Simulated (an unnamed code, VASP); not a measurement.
## One calculation of HgTe, two programs

File POSCAR:

```
HgTe
1.0
    4.6554375016      0.0000000000      0.0000000000
   -2.3277187508      4.0317271421      0.0000000000
    0.0000000000      0.0000000000     10.4231886400
Hg Te
3 3
Direct
    0.3161415300      0.3161415300      0.0000000000
    0.0000000000      0.6838584700      0.6666666667
    0.6838584700      0.0000000000      0.3333333333
    0.4694607563      0.4855709500      0.5000000000
    0.0000000000      0.5144290500      0.1666666667
    0.5144290500      0.0000000000      0.8333333333
```

The input INCAR.step1:

```
SYSTEM = HgTe
ALGO = Normal ; EDIFF = 1E-4
ENCUT = 520 ; GGA = PE
ISMEAR = 0 ; LASPH = .True.
LCHARG = .False. ; LREAL = .False.
LWAVE = .True. ; NBANDS = 36
NELM = 60 ; PREC = Accurate
SIGMA = 0.05
```

File INCAR.step2:

```
SYSTEM = HgTe
ALGO = Normal ; EDIFF = 1E-6
ENCUT = 520 ; ISIF = 2
ISMEAR = 0 ; ISTART = 1
LASPH = .True. ; LCHARG = .False.
LMIXTAU = .True. ; LREAL = .False.
LWAVE = .False. ; METAGGA = R2SCAN
NBANDS = 36 ; NELM = 60
PREC = Accurate ; SIGMA = 0.05
```

KPOINTS

```
k-points
0
Gamma
  6 6 4
  0 0 0
```

Input for the unnamed code:

```yaml
crystal:
  lattice:
    - [4.6554375016, 0.0, 0.0]
    - [-2.3277187508, 4.0317271421, 0.0]
    - [0.0, 0.0, 10.42318864]
  atoms:
    - { symbol: Hg, position: [0.31614153, 0.31614153, 0.0] }
    - { symbol: Hg, position: [0.0, 0.68385847, 0.6666666667] }
    - { symbol: Hg, position: [0.68385847, 0.0, 0.3333333333] }
    - { symbol: Te, position: [0.4694607563, 0.48557095, 0.5] }
    - { symbol: Te, position: [0.0, 0.51442905, 0.1666666667] }
    - { symbol: Te, position: [0.51442905, 0.0, 0.8333333333] }
basis:
  ecutwfc: 500
kpoints:
  mp_grid: { grid: [6, 6, 4] }
hamiltonian:
  xc: r2scan
scf:
  occupations: { method: gaussian, width: 0.05 }
output:
  forces: true
  stress: true
  eigenvalues: true
```

Alike in both runs: task single point; functional r2SCAN; k mesh 6 × 6 × 4; occupations gaussian, width 0.05 eV; no spin polarisation.

```csv
,VASP,unnamed code
version,VASP 6.6.1,unnamed code
potentials or method,"VASP PAW PBE potentials, release 64 (Hg, Te), cutoff 520 eV","scalar-relativistic, plane waves, PAW"
valence electrons in the cell,54,108
```

VASP gave:

| Property | Result |
| --- | --- |
| gap on the k mesh at the Fermi level (eV) | 0.83 |
| least direct gap on the mesh (eV) | 1.00 |
| pressure (GPa) | -0.2 |
| traceless stress, the component that is largest in VASP (GPa) | 0.19 |
| rms of the force components (eV/Å) | 0.098 |

Problem. Which values does the unnamed code return?

Solution. gap on the k mesh at the Fermi level (eV): 0.86; least direct gap on the mesh (eV): 1.02; pressure (GPa): -0.3; traceless stress, the component that is largest in VASP (GPa): 0.19; rms of the force components (eV/Å): 0.101.

VASP's potentials were made for PBE, not for r2SCAN. Atom by atom the forces differ by 0.014 eV/Å (rms over components). With one functional, cell and mesh, what is left measures potentials, basis and numerics. VASP's potentials hold 54 valence electrons a cell and the unnamed code's 108, so a difference there can come from the potentials and not from the codes.

Spin-orbit coupling is off throughout.

Run times:

|  | unnamed code | VASP |
| --- | --- | --- |
| wall time | 41 s | not given |
| run on | 2 threads | 1 core |
| processor | virtual AMD Turin (Zen 5) | virtual AMD Turin |
| launch command | `dft run input.yaml --threads 2 --pin off --max-ram 5120MiB --backend cpu --events-out ev --progress --plain --runs-dir out` | `mpirun -np 1 vasp_std > vasp.out` |

Each time is that of a single run on a shared host, so it is rough. A run may also have computed things that aren't shown. The unnamed code was a development build.
